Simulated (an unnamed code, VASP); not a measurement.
## Ni in VASP and in the unnamed code

```xyz
1
Lattice="0.0000 1.7595 1.7595 1.7595 0.0000 1.7595 1.7595 1.7595 0.0000" Properties=species:S:1:pos:R:3 pbc="T T T"
Ni    0.0000    0.0000    0.0000
```

Alike in both runs: functional PBE; k mesh 24 × 24 × 24; occupations methfessel-paxton of order 1, width 0.1 eV; collinear spin.

The unnamed code relaxed the structure, and its values are those at the end. VASP's run is a single point on that final structure, the one shown.

|  | VASP | unnamed code |
| --- | --- | --- |
| version | VASP 6.6.1 | unnamed code |
| potentials or method | VASP PAW PBE potentials, release 64 (Ni) | scalar-relativistic, plane waves, PAW |
| plane-wave cutoff (eV) | 520 | 420 |
| valence electrons in the cell | 10 | 18 |

The unnamed code gave:

| Property | Result |
| --- | --- |
| gap on the k mesh at the Fermi level (eV) | none |
| pressure (GPa) | 0.0 |
| net moment per atom (μB) | 0.66 |
| size of the moment on the site where the two differ most (μB) | 0.70 |

Task: Which values does VASP return?

Result: gap on the k mesh at the Fermi level (eV): none; pressure (GPa): 0.0; net moment per atom (μB): 0.65; size of the moment on the site where the two differ most (μB): 0.66.

Site moments also hang on the region over which each program counts them. A gap of «none» marks a metal or a gap that the smearing closes. The functional is the same, so the differences come from potentials, cutoffs and numerics. VASP's potentials hold 10 valence electrons a cell and the unnamed code's 18, so a difference there can come from the potentials and not from the codes.

How long it took:

|  | VASP | unnamed code |
| --- | --- | --- |
| wall time | not given | 5.6 s |
| run on | 1 core | 8 threads |
| processor | AMD EPYC 9R45 (Zen 5) | Intel Xeon Platinum 8488C (Sapphire Rapids) |
| launch command | `mpirun -np 1 vasp_std > vasp.out` | `dft run input.yaml --threads 8 --pin off --max-ram 24576MiB --backend cpu --events-out ev --progress --plain --runs-dir out` |

Each run was timed once on a shared host, so it is rough. The unnamed code's time covers its whole relaxation, of 4 steps. The unnamed code was a development build. These times show the scale of the cost.
